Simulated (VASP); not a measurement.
# TeW (P6/mmm) in VASP: single point with PBE

Aim: the single point of TeW with PBE.

Everything below comes from runs of VASP 6.6.1. Logs are shortened: lines on timing, memory, paths and dates and some standing lists are left out, and cuts for length are marked.

## 1. The cell of the first run

Symmetry: P6/mmm, No. 191, hexagonal system. The conventional cell has a = 5.810 Å, b = 5.810 Å, c = 4.558 Å, α = 90.00°, β = 90.00°, γ = 120.00°. Within 3.7 Å of Te (site symmetry -6m2) lie 6 W at 2.83 Å and 3 Te at 3.35 Å. Within 3.8 Å of Te (site symmetry 6/mmm) lie 6 W at 2.91 Å. Within 3.7 Å of W (site symmetry mmm) lie 6 Te at 2.83 to 2.91 Å and 4 W at 2.91 Å.

The cell was generated, and may not be a known phase.

## 2. Single point, PBE

File INCAR:

```
SYSTEM = TeW
  PREC = Accurate
  ENCUT = 500
  EDIFF = 1E-6
  ISMEAR = 0
  SIGMA = 0.2
  LREAL = .FALSE.
  LASPH = .TRUE.
  NELM = 120
  ALGO = Normal
  ISIF = 2
  LWAVE = .FALSE.
  LCHARG = .FALSE.
  GGA = PE
  NBANDS = 39
  GGA_COMPAT = .FALSE.
```

File KPOINTS:

```
Automatic mesh
0
G
  3 3 4
  0 0 0
```

File POSCAR:

```
TeW
1.0
    5.8101236635      0.0000000028      0.0000000000
   -2.9050618342      5.0317146903      0.0000000000
    0.0000000000      0.0000000000      4.5577091613
Te W
3 3
Direct
    0.3333333333      0.6666666667      0.5000000000
    0.6666666667      0.3333333333      0.5000000000
    0.0000000000      0.0000000000      0.0000000000
    0.5000000000      0.0000000000      0.0000000000
    0.5000000000      0.5000000000      0.0000000000
    0.0000000000      0.5000000000      0.0000000000
```

Potentials or basis: VASP PAW PBE potentials, release 64 (Te, W_sv).

The run is started by

```sh
cat potpaw_PBE.64/Te/POTCAR potpaw_PBE.64/W_sv/POTCAR > POTCAR
mpirun -np 1 vasp_std > vasp.out
```

OUTCAR:

```text
SYSTEM = TeW
   PREC = Accurate
   ENCUT = 500
   EDIFF = 1E-6
   ISMEAR = 0
   LREAL = .FALSE.
   LASPH = .TRUE.
   NELM = 120
   ISIF = 2
   GGA = PE

 ion  position               nearest neighbor table
   1  0.333  0.667  0.500-   4 2.83   4 2.83   6 2.83   6 2.83   5 2.83   5 2.83   2 3.35   2 3.35
                             2 3.35
   2  0.667  0.333  0.500-   4 2.83   4 2.83   6 2.83   6 2.83   5 2.83   5 2.83   1 3.35   1 3.35
                             1 3.35
   3  0.000  0.000  0.000-   5 2.91   5 2.91   6 2.91   6 2.91   4 2.91   4 2.91
   4  0.500  0.000  0.000-   1 2.83   2 2.83   1 2.83   2 2.83   6 2.91   6 2.91   5 2.91   5 2.91
                             3 2.91   3 2.91
   5  0.500  0.500  0.000-   1 2.83   2 2.83   1 2.83   2 2.83   3 2.91   3 2.91   4 2.91   4 2.91
                             6 2.91   6 2.91
   6  0.000  0.500  0.000-   1 2.83   2 2.83   1 2.83   2 2.83   4 2.91   4 2.91   3 2.91   3 2.91
                             5 2.91   5 2.91

  LATTYP: Found a hexagonal cell.
 ALAT       =     5.8101236635
 C/A-ratio  =     0.7844427116

  Lattice vectors:

 A1 = (   5.8101236635,   0.0000000028,   0.0000000000)
 A2 = (  -2.9050618342,   5.0317146903,   0.0000000000)
 A3 = (   0.0000000000,   0.0000000000,   4.5577091613)

Analysis of symmetry for initial positions (statically):
=====================================================================
 Subroutine PRICEL returns:
 Original cell was already a primitive cell.

 Routine SETGRP: Setting up the symmetry group for a
 hexagonal supercell.

 Subroutine GETGRP returns: Found 24 space group operations
 (whereof 24 operations were pure point group operations)
 out of a pool of 24 trial point group operations.

The static configuration has the point symmetry D_6h.

Analysis of symmetry for dynamics (positions and initial velocities):
=====================================================================
 Subroutine PRICEL returns:
 Original cell was already a primitive cell.

 Routine SETGRP: Setting up the symmetry group for a
 hexagonal supercell.

 Subroutine GETGRP returns: Found 24 space group operations
 (whereof 24 operations were pure point group operations)
 out of a pool of 24 trial point group operations.

The dynamic configuration has the point symmetry D_6h.

 Subroutine INISYM returns: Found 24 space group operations
 (whereof 24 operations are pure point group operations),
 and found     1 'primitive' translations

----------------------------------------------------------------------------------------

                                     Primitive cell

  volume of cell :     133.2441

  direct lattice vectors                    reciprocal lattice vectors
     5.810123663  0.000000003  0.000000000     0.172113376  0.099369704  0.000000000
    -2.905061834  5.031714690  0.000000000    -0.000000000  0.198739408  0.000000000
     0.000000000  0.000000000  4.557709161     0.000000000  0.000000000  0.219408471

  length of vectors
     5.810123663  5.810123663  4.557709161     0.198739408  0.198739408  0.219408471

  position of ions in fractional coordinates (direct lattice)
     0.333333333  0.666666667  0.500000000
     0.666666667  0.333333333  0.500000000
     0.000000000  0.000000000  0.000000000
     0.500000000  1.000000000  0.000000000
     0.500000000  0.500000000  0.000000000
     1.000000000  0.500000000  0.000000000

  ion indices of the primitive-cell ions
   primitive index   ion index
                 1           1
                 2           2
                 3           3
                 4           4
                 5           5
                 6           6

----------------------------------------------------------------------------------------

 KPOINTS: Automatic mesh

Automatic generation of k-mesh.
 Grid dimensions read from file:
 generate k-points for:    3    3    4

 Generating k-lattice:

  Cartesian coordinates                     Fractional coordinates (reciprocal lattice)
     0.057371125  0.033123235  0.000000000     0.333333333 -0.000000000  0.000000000
    -0.000000000  0.066246469  0.000000000    -0.000000000  0.333333333  0.000000000
     0.000000000  0.000000000  0.054852118     0.000000000  0.000000000  0.250000000

  Length of vectors
     0.066246469  0.066246469  0.054852118

  Shift w.r.t. Gamma in fractional coordinates (k-lattice)
     0.000000000  0.000000000  0.000000000

 Subroutine IBZKPT returns following result:
 ===========================================

 Found      9 irreducible k-points:

 Following reciprocal coordinates:
            Coordinates               Weight
  0.000000  0.000000  0.000000      1.000000
  0.333333  0.000000  0.000000      6.000000
  0.333333  0.333333  0.000000      2.000000
  0.000000  0.000000  0.250000      2.000000
  0.333333  0.000000  0.250000     12.000000
  0.333333  0.333333  0.250000      4.000000
  0.000000  0.000000  0.500000      1.000000
  0.333333  0.000000  0.500000      6.000000
  0.333333  0.333333  0.500000      2.000000
   k-points           NKPTS =      9   k-points in BZ     NKDIM =      9   number of bands    NBANDS=     39
   number of dos      NEDOS =    301   number of ions     NIONS =      6
   total plane-waves  NPLWV =  63504
   dimension x,y,z NGX =    42 NGY =   42 NGZ =   36
   dimension x,y,z NGXF=    84 NGYF=   84 NGZF=   72
   ions per type =               3   3
   NGX,Y,Z   is equivalent  to a cutoff of  12.02, 12.02, 13.13 a.u.
   NGXF,Y,Z  is equivalent  to a cutoff of  24.04, 24.04, 26.26 a.u.
 SYSTEM =  TeW
   PREC   = accura    normal or accurate (medium, high low for compatibility)
   ISTART =      0    job   : 0-new  1-cont  2-samecut
   ICHARG =      2    charge: 1-file 2-atom 10-const
   ISPIN  =      1    spin polarized calculation?
   LNONCOLLINEAR =      F non collinear calculations
   LSORBIT =      F    spin-orbit coupling
   LASPH  =      T    aspherical Exc in radial PAW
   ENCUT  =  500.0 eV  36.75 Ry    6.06 a.u.  10.59 10.59  8.31*2*pi/ulx,y,z
   NELM   =    120;   NELMIN=  2; NELMDL= -5     # of ELM steps
   EDIFF  = 0.1E-05   stopping-criterion for ELM
   LREAL  =      F    real-space projection
   EDIFFG = 0.1E-04   stopping-criterion for IOM
   NSW    =      0    number of steps for IOM
   IBRION =     -1    ionic relax: 0-MD 1-quasi-New 2-CG
   NFREE  =      0    steps in history (QN), initial steepest desc. (CG)
   ISIF   =      2    stress and relaxation
   ISYM   =      2    0-nonsym 1-usesym 2-fastsym
   POTIM  = 0.5000    time-step for ionic-motion
   TEBEG  =    0.0;   TEEND  =   0.0 temperature during run
   PSTRESS=    0.0 pullay stress
   NELECT =      60.0000    total number of electrons
   NUPDOWN=      -1.0000    fix difference up-down
   EMIN   =  10.00;   EMAX   =-10.00  energy-range for DOS
   EFERMI =   0.00;   METHOD = LEGACY
   ISMEAR =     0;   SIGMA  =   0.20  broadening in eV -4-tet -1-fermi 0-gaus
   EFERMI_NEDOS =   21; number of points for ismear=-14 and -15
   IALGO  =     38    algorithm
   IMIX   =      4    mixing-type and parameters
     AMIX     =   0.40;   BMIX     =  1.00
     AMIX_MAG =   1.60;   BMIX_MAG =  1.00
  volume/ion in A,a.u.               =      22.21       149.86
  Fermi-wavevector in a.u.,A,eV,Ry     =   1.254804  2.371236 21.422825  1.574533
  Thomas-Fermi vector in A             =   2.388591
   LORBIT       =      0    0 simple, 1 ext, 2 COOP (PROOUT), +10 PAW based schemes
   GGA     = PE    functional components
   LHFCALC =     F    Hartree Fock is set to
   AEXX    =    0.0000 exact exchange contribution
   IVDW    =     0    specifies the selected vdW correction
   LEPSILON=     F    determine dielectric tensor
   LRPA    =     F    only Hartree local field effects (RPA)
 non-spin polarized calculation
 Gauss-broadening in eV      SIGMA  =   0.20
  energy-cutoff  :      500.00
  volume of cell :      133.24
 maximum number of plane-waves:      3425
 NGX is ok and might be reduce to    42

 number of electron      59.9999993 magnetization

 Free energy of the ion-electron system (eV)
  ---------------------------------------------------
  ext. energy  EPLUGINS =         0.00000000
  ---------------------------------------------------
  free energy    TOTEN  =       -43.16617814 eV

  energy without entropy =      -43.02526762  energy(sigma->0) =      -43.09572288

 E-fermi :   9.6643     XC(G=0): -11.2245

 val. band max:        9.6162353815   @ k =   0.0000   0.0000   0.0000
 cond. band min:       9.6896995540   @ k =   0.0000   0.0000   0.2500
 fundamental gap:      0.0734641725
 Fermi energy:         9.6642645653

 k-point     1 :       0.0000    0.0000    0.0000
  band No.  band energies     occupation
      1     -64.7329      2.00000
      2     -64.6908      2.00000
      3     -64.6908      2.00000
      4     -29.3227      2.00000
      5     -29.1037      2.00000
      6     -29.1037      2.00000
[... 31 lines left out ...]
     38      13.4346      0.00000
     39      13.4347      0.00000

 k-point     2 :       0.3333    0.0000    0.0000
  band No.  band energies     occupation
      1     -64.7240      2.00000
      2     -64.6997      2.00000
      3     -64.6908      2.00000
      4     -29.2176      2.00000
      5     -29.0615      2.00000
      6     -29.0352      2.00000
[... 31 lines left out ...]
     38      12.9265      0.00000
     39      12.9723      0.00000

 k-point     3 :       0.3333    0.3333    0.0000
  band No.  band energies     occupation
      1     -64.7119      2.00000
      2     -64.7119      2.00000
      3     -64.6908      2.00000
      4     -29.0696      2.00000
      5     -29.0696      2.00000
      6     -29.0297      2.00000
[... 31 lines left out ...]
     38      12.6953      0.00000
     39      12.7994      0.00000

 k-point     4 :       0.0000    0.0000    0.2500
  band No.  band energies     occupation
      1     -64.7329      2.00000
      2     -64.6907      2.00000
      3     -64.6907      2.00000
      4     -29.3225      2.00000
      5     -29.1033      2.00000
      6     -29.1033      2.00000
[... 31 lines left out ...]
     38      11.1225      0.00000
     39      13.8893      0.00000

 k-point     5 :       0.3333    0.0000    0.2500
  band No.  band energies     occupation
      1     -64.7240      2.00000
      2     -64.6997      2.00000
      3     -64.6907      2.00000
      4     -29.2173      2.00000
      5     -29.0611      2.00000
      6     -29.0386      2.00000
[... 31 lines left out ...]
     38      12.3930      0.00000
     39      12.5090      0.00000

 k-point     6 :       0.3333    0.3333    0.2500
  band No.  band energies     occupation
      1     -64.7119      2.00000
      2     -64.7119      2.00000
      3     -64.6907      2.00000
      4     -29.0691      2.00000
      5     -29.0691      2.00000
      6     -29.0295      2.00000
[... 31 lines left out ...]
     38      12.2498      0.00000
     39      13.4609      0.00000

 k-point     7 :       0.0000    0.0000    0.5000
  band No.  band energies     occupation
      1     -64.7329      2.00000
      2     -64.6907      2.00000
      3     -64.6907      2.00000
      4     -29.3223      2.00000
      5     -29.1028      2.00000
      6     -29.1028      2.00000
[... 31 lines left out ...]
     38      12.5842      0.00000
     39      13.7337      0.00000

 k-point     8 :       0.3333    0.0000    0.5000
  band No.  band energies     occupation
      1     -64.7240      2.00000
      2     -64.6996      2.00000
      3     -64.6907      2.00000
      4     -29.2169      2.00000
      5     -29.0608      2.00000
      6     -29.0419      2.00000
[... 31 lines left out ...]
     38      12.5262      0.00000
     39      12.9969      0.00000

 k-point     9 :       0.3333    0.3333    0.5000
  band No.  band energies     occupation
      1     -64.7118      2.00000
      2     -64.7118      2.00000
      3     -64.6907      2.00000
      4     -29.0686      2.00000
      5     -29.0686      2.00000
      6     -29.0293      2.00000
[... 31 lines left out ...]
     38      13.2805      0.00000
     39      13.2999      0.00000

------------------------ aborting loop because EDIFF is reached ----------------------------------------

  FORCE on cell =-STRESS in cart. coord.  units (eV):
  Direction    XX          YY          ZZ          XY          YZ          ZX
  --------------------------------------------------------------------------------------
  -------------------------------------------------------------------------------------
  Total        0.0206332      0.0206332     -0.0143700     -0.0000000     -0.0000000      0.0000000
  in kB        0.2481014      0.2481014     -0.1727907     -0.0000000     -0.0000000      0.0000000
  external PRESSURE =       0.1078040 kB  Pullay stress =       0.0000000 kB

 VOLUME and BASIS-vectors are now :
 -----------------------------------------------------------------------------
  energy-cutoff  :      500.00
  volume of cell :      133.24
      direct lattice vectors                 reciprocal lattice vectors
     5.810123663  0.000000003  0.000000000     0.172113376  0.099369704  0.000000000
    -2.905061834  5.031714690  0.000000000    -0.000000000  0.198739408  0.000000000
     0.000000000  0.000000000  4.557709161     0.000000000  0.000000000  0.219408471

 POSITION                                       TOTAL-FORCE (eV/Angst)
 -----------------------------------------------------------------------------------
     -0.00000      3.35448      2.27885         0.000000     -0.000000     -0.000000
      2.90506      1.67724      2.27885        -0.000000      0.000000      0.000000
      0.00000      0.00000      0.00000        -0.000000     -0.000000      0.000000
      2.90506      0.00000      0.00000        -0.000000     -0.000000      0.000000
      1.45253      2.51586      0.00000        -0.000000     -0.000000      0.000000
     -1.45253      2.51586      0.00000        -0.000000     -0.000000      0.000000
 -----------------------------------------------------------------------------------
    total drift:                                0.000000     -0.000000     -0.000000

  FREE ENERGIE OF THE ION-ELECTRON SYSTEM (eV)
  ---------------------------------------------------
  free  energy   TOTEN  =       -43.1661781379 eV

  energy  without entropy=      -43.0252676244  energy(sigma->0) =      -43.09572288
```

It took 42 s on 1 thread of Intel Xeon 8481C, shared host; peak memory 0.25 GiB.

What came out:

- Free energy: -43.1662 eV
- Pressure: 0.0 GPa
- Band gap on the k mesh: zero (bands 30 and 31 overlap by 0.61 eV)

Caveat: the k points lie up to 0.42 Å⁻¹ apart, too coarse for converged energies and pressures of a metal; spin-orbit coupling is left out, which moves the levels of the heavy elements.

The gap in the log of VASP goes by the Fermi energy; the results here count the filled bands.